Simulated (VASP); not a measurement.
Fe: single point with r2SCAN50

The system is Fe.

```
CELL_PARAMETERS angstrom
0.00000 1.94174 1.96511
1.49844 0.00000 1.96511
1.49844 1.94174 0.00000
ATOMIC_POSITIONS crystal
Fe 0.00000 0.00000 0.00000
```

```yaml
Program: VASP 6.6.1
Task: single point
Functional: r2SCAN50
Potentials_or_basis: VASP PAW PBE potentials, release 64 (Fe)
Cutoff: 500 eV
k_mesh: 7 × 7 × 7
Occupations: fermi-dirac, width 0.05 eV
Spin: collinear spin, ferromagnetic start
Starting_moments: "[3.0] μB"
Dipole_correction: no
Grid_for_exact_exchange_PRECFOCK: Normal
Second_try: timeout
Further_INCAR_settings: ALGO = Normal; EDIFF = 1e-06; NBANDS = 14
Share_of_exact_exchange: 0.5
```

```json
{"Pressure": "23.7 GPa", "Net moment": "2.95 μB per cell", "Site moments": "Fe +3.02 μB", "Valence electrons inside the program's atomic spheres": "Fe 7.32"}
```

Stress tensor (GPa, compression positive):
```
23.44  0.00  0.00
 0.00 13.89  0.00
 0.00  0.00 33.81
```

Levels at points of the mesh, in eV from the Fermi level:
Spin up:
```csv
k point,band 2,band 3,band 4,band 5,band 6,band 7,band 8,band 9
"(0.00, 0.00, 0.00)",-9.56,-9.26,-9.14,-8.40,-7.93,26.80,28.19,28.56
```
Spin down:
| k point | band 1 | band 2 | band 3 | band 4 | band 5 | band 6 |
| --- | --- | --- | --- | --- | --- | --- |
| (0.00, 0.00, 0.00) | -13.85 | -2.21 | 3.31 | 4.16 | 5.99 | 7.37 |

It took 16 min on 8 MPI ranks on Intel(R) Xeon(R) Platinum 8488C (Sapphire Rapids) (shared host), peak memory 0.14 GiB a rank.

Caveat: the k points lie up to 0.44 Å⁻¹ apart; the PAW data sets were made with another functional, which shifts forces and pressure a little.
